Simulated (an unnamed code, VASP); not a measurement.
AgCl: VASP beside the unnamed code

```
CELL_PARAMETERS angstrom
3.92476 0.00000 0.19518
0.00000 3.92850 0.00000
-0.27189 0.00000 5.54731
ATOMIC_POSITIONS crystal
Ag 0.25034 0.25000 0.25038
Ag 0.74966 0.75000 0.74962
Cl 0.74994 0.75000 0.24971
Cl 0.25006 0.25000 0.75029
```

Alike in both runs: task single point; functional PBE; k mesh 6 × 6 × 4; no spin polarisation.

|  | VASP | unnamed code |
| --- | --- | --- |
| version | VASP 6.6.1 | unnamed code |
| potentials or method | VASP PAW PBE potentials, release 64 (Ag, Cl) | plane waves, PAW |
| plane-wave cutoff (eV) | 520 | 420 |
| occupations | gaussian, width 0.01 eV | fixed |
| valence electrons in the cell | 36 | 52 |

VASP gave:

- gap on the k mesh at the Fermi level (eV): 0.91
- pressure (GPa): 1.2

**Question.** Which values does the unnamed code return?

**Answer.** gap on the k mesh at the Fermi level (eV): 0.91; pressure (GPa): 1.4.

VASP's potentials hold 36 valence electrons a cell and the unnamed code's 52, so a difference there can come from the potentials and not from the codes.

Time and hardware:

- unnamed code: 3.2 s of wall time on 2 threads of an Arm Neoverse V2, started by `dft run input.yaml --threads 2 --pin off --max-ram 2764MiB --backend cpu --events-out ev --progress --plain --runs-dir out`.

Each time is that of a single run on a shared host, so it is rough. A run may also have computed things that aren't shown. The unnamed code was a development build. These times show the scale of the cost.
